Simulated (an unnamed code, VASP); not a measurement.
BaO in VASP and in the unnamed code

```
Ba O
1.0
     0.00000    2.78703    2.78703
     2.78703    0.00000    2.78703
     2.78703    2.78703    0.00000
Ba O
1 1
Cartesian
  0.0000 0.0000 0.0000
  2.7870 2.7870 2.7870
```

Alike in both runs: functional PBE; k mesh 8 × 8 × 8; occupations gaussian, width 0.02 eV; no spin polarisation.

The unnamed code relaxed the structure, and its values are those at the end. VASP's run is a single point on that final structure, the one shown.

|  | VASP | unnamed code |
| --- | --- | --- |
| version | VASP 6.6.1 | unnamed code |
| potentials or method | VASP PAW PBE potentials, release 64 (Ba_sv, O) | scalar-relativistic, plane waves, PAW |
| plane-wave cutoff (eV) | 600 | 420 |
| valence electrons in the cell | 16 | 16 |

VASP gave:

| Quantity | Value |
| --- | --- |
| gap on the k mesh at the Fermi level (eV) | 2.04 |
| least direct gap on the mesh (eV) | 2.04 |
| pressure (GPa) | 1.5 |

Which values does the unnamed code return?

gap on the k mesh at the Fermi level (eV): 2.10; least direct gap on the mesh (eV): 2.10; pressure (GPa): 0.0.

Neither program's run includes spin-orbit coupling.

Time and hardware:

|  | VASP | unnamed code |
| --- | --- | --- |
| wall time | not given | 3.4 s |
| run on | 1 core | 4 threads |
| processor | Intel Xeon 8259CL | Intel Xeon Platinum 8259CL (Skylake/Cascade Lake) |
| launch command | `mpirun -np 1 vasp_std > vasp.out` | `dft run input.yaml --threads 4 --pin off --max-ram 10240MiB --backend cpu --events-out ev --progress --plain --runs-dir out` |

Each run was timed once on a shared host, so it is rough. The unnamed code's time covers its whole relaxation, of 7 steps. The unnamed code was a development build. These times show the scale of the cost.
